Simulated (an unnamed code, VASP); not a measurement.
## FeCo3 in VASP and in the unnamed code

Contents of INCAR:

```
SYSTEM = FeCo3
ALGO = Fast ; EDIFF = 1E-6
EDIFFG = -0.01 ; ENCUT = 600
GGA = PS ; IBRION = 2
ISIF = 3 ; ISMEAR = 0
LASPH = .TRUE. ; LCHARG = .FALSE.
LREAL = .FALSE. ; LWAVE = .FALSE.
NELM = 100 ; NSW = 80
PREC = Accurate ; SIGMA = 0.1
```

The input KPOINTS:

```
k-points
0
G
  16 16 6
  0 0 0
```

Contents of POSCAR:

```
FeCo3
1.0
    2.4660100000      0.0000000000      0.0000000000
    0.0000000000      2.4660100000      0.0000000000
    0.0000000000      0.0000000000      7.0634590000
Fe Co
1 3
Direct
    0.0000000000      0.0000000000      0.0000000000
    0.5000000000      0.5000000000      0.7454040000
    0.0000000000      0.0000000000      0.5000000000
    0.5000000000      0.5000000000      0.2545960000
```

Input for the unnamed code:

```yaml
crystal:
  lattice:
    - [2.46601, 0.0, 0.0]
    - [0.0, 2.46601, 0.0]
    - [0.0, 0.0, 7.063459]
  atoms:
    - { symbol: Fe, position: [0.0, 0.0, 0.0] }
    - { symbol: Co, position: [0.5, 0.5, 0.745404] }
    - { symbol: Co, position: [0.0, 0.0, 0.5] }
    - { symbol: Co, position: [0.5, 0.5, 0.254596] }
basis:
  ecutwfc: 420
kpoints:
  mp_grid: { grid: [16, 16, 6] }
hamiltonian:
  xc: pbesol
scf:
  occupations: { method: gaussian, width: 0.1 }
  lower_state_search: "off"
output:
  forces: true
  stress: true
  eigenvalues: true
relax:
  adjacent_minimum: "off"
  f_tol: 0.01
  max_steps: 60
  cell: { stress_tol: 0.05 }
```

Alike in both runs: task relaxation of cell and atoms; functional PBEsol; k mesh 16 × 16 × 6; occupations gaussian, width 0.1 eV; no spin polarisation.

|  | VASP | unnamed code |
| --- | --- | --- |
| version | VASP 6.6.1 | unnamed code |
| potentials or method | VASP PAW PBE potentials, release 64 (Fe, Co) | scalar-relativistic, plane waves, PAW |
| plane-wave cutoff (eV) | 600 | 420 |
| valence electrons in the cell | 35 | 67 |

|  | VASP | unnamed code | unnamed code less VASP |
| --- | --- | --- | --- |
| gap on the k mesh at the Fermi level, each at its own relaxed structure (eV) | none | none | - |
| relaxed volume (Å³/atom) | 9.83 | 9.87 | +0.034 |
| relaxed length of the cell vector where the two differ most in proportion (Å) | 6.820 | 6.829 | +0.0092 |

VASP's potentials were made for PBE, not for PBEsol. A gap of «none» marks a metal or a gap that the smearing closes. VASP's potentials hold 35 valence electrons a cell and the unnamed code's 67, so a difference there can come from the potentials and not from the codes.

Run times:

- unnamed code: 110 s of wall time on 1 thread of an Intel Xeon Platinum 8259CL (Skylake/Cascade Lake), started by `dft run input.yaml --threads 1 --pin off --max-ram 2560MiB --backend cpu --events-out ev --progress --plain --runs-dir out`.

Each run was timed once on a shared host, so it is rough. The unnamed code's time covers its whole relaxation, of 7 steps. The unnamed code was a development build. These times show the scale of the cost.
